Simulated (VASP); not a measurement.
# Ga: relaxation of shape and atoms at fixed volume with PBE

The system is Ga.

```xyz
2
Lattice="1.6887 -2.1274 -0.0232 1.6887 2.1274 -0.0232 -1.4908 0.0000 4.8940" Properties=species:S:1:pos:R:3 pbc="T T T"
Ga    0.5706   -1.5790    3.6473
Ga    1.3160    1.5790    1.2003
```

| Property | Result |
| --- | --- |
| Program | VASP 6.6.1 |
| Task | relaxation of shape and atoms at fixed volume |
| Functional | PBE |
| Potentials or basis | VASP PAW PBE potentials, release 64 (Ga_d) |
| Cutoff | 600 eV |
| k mesh | 20 × 20 × 12 |
| Occupations | gaussian, width 0.1 eV |
| Spin | no spin polarisation |
| Dipole correction | no |
| Further INCAR settings | ALGO = Fast; EDIFF = 1e-06; IBRION = 2; EDIFFG = -0.01; NSW = 50; ISIF = 4 |

```json
{
  "Energy gained by relaxing": "0.0 meV/atom",
  "Ionic steps": "2",
  "Pressure after relaxing": "5.8 GPa",
  "Band gap on the k mesh": "zero (bands 13 and 14 overlap by 6.59 eV)"
}
```

Stress tensor (GPa, compression positive):
```
 5.81  0.00 -0.01
 0.00  5.79  0.00
-0.01  0.00  5.90
```

Final structure:
```yaml
crystal:
  lattice:
    - [1.68844, -2.12648, -0.02340]
    - [1.68844, 2.12648, -0.02340]
    - [-1.49095, 0.00000, 4.89697]
  atoms:
    - { symbol: Ga, position: [0.87114, 0.12886, 0.75000] }
    - { symbol: Ga, position: [0.12886, 0.87114, 0.25000] }
```

Levels at points of the mesh, in eV from the Fermi level:
```tsv
k point	band 10	band 11	band 12	band 13	band 14	band 15	band 16	band 17
(0.00, 0.00, 0.00)	-14.80	-11.71	-5.52	-4.59	10.10	10.17	10.79	11.63
(0.50, 0.00, 0.00)	-14.72	-6.30	-5.25	-2.46	-1.94	2.85	5.34	9.96
(0.50, 0.50, 0.00)	-14.67	-3.24	-3.19	1.69	2.04	2.29	2.32	4.61
(0.00, 0.00, 0.50)	-14.77	-10.07	-10.07	3.08	3.08	8.82	8.82	12.46
(0.50, 0.00, 0.50)	-14.72	-6.18	-5.17	-2.77	-2.28	3.38	5.97	10.18
(0.50, 0.50, 0.50)	-14.67	-2.16	-2.16	-1.20	-1.20	2.31	2.31	7.79
```

Run time: 7.7 min on 4 MPI ranks on Oxide Virtual Turin-like Processor, on a shared host, peak memory 0.78 GiB a rank.
